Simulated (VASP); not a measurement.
Write the native input for VASP 6.6.1 that does the following.

```
Task                   : single point
Functional             : PBE
Potentials or basis    : VASP PAW PBE potentials, release 64 (Ta_pv)
Cutoff                 : 520 eV
k mesh                 : 18 × 18 × 8
Occupations            : gaussian, width 0.1 eV
Spin                   : no spin polarisation
Dipole correction      : no
Further INCAR settings : ALGO = Normal; EDIFF = 1e-06; NBANDS = 18
```

The structure of Ta lies in POSCAR:

```
Ta
1.0
    3.0207955211      0.0000000000      0.0000000000
   -1.5103977605      2.6160856609      0.0000000000
    0.0000000000      0.0000000000      4.9158130365
Ta
2
Direct
    0.6666666700      0.3333333300      0.7500000000
    0.3333333300      0.6666666700      0.2500000000
```

This isn't the form of Ta at room conditions, which is bcc.

This cell differs from its parent crystal: strained.

These files were run (other wordings do the same):

INCAR

```
SYSTEM = Ta
PREC     = Accurate       ! precision mode
ENCUT    = 520            ! plane-wave cutoff, eV
EDIFF    = 1E-6           ! SCF threshold, eV
ISMEAR   = 0              ! smearing method
SIGMA    = 0.1            ! smearing width, eV
LREAL    = .False.        ! projectors in reciprocal space
LASPH    = .True.         ! aspherical terms in the spheres
NELM     = 60             ! most SCF steps
ALGO     = Normal         ! electronic algorithm
ISIF     = 2              ! what is computed and relaxed
LWAVE    = .False.        ! write WAVECAR
LCHARG   = .True.         ! write CHGCAR
GGA      = PE             ! functional
LELF     = .True.         ! ELF
LVHAR    = .True.       
NBANDS   = 18             ! bands
```

KPOINTS

```
Automatic mesh
0
Gamma
  18 18 8
  0 0 0
```

Potentials or basis: VASP PAW PBE potentials, release 64 (Ta_pv).

Launch:

```bash
$ cat potpaw_PBE.64/Ta_pv/POTCAR > POTCAR
$ mpirun -np 1 vasp_std > vasp.out
```

Results of the run:

The pressure is -6.5 GPa and the band gap on the k mesh is zero (bands 11 and 12 overlap by 1.93 eV).

Caveat: the cell differs from its parent crystal (strained); the stress differs along the axes, from -10 to 1 GPa; spin-orbit coupling is left out, which moves the levels of the heavy elements.

Run time: 37 s on 1 thread of AMD EPYC 9R45 96-Core Processor (Zen 5), on a shared host, peak memory 0.21 GiB.
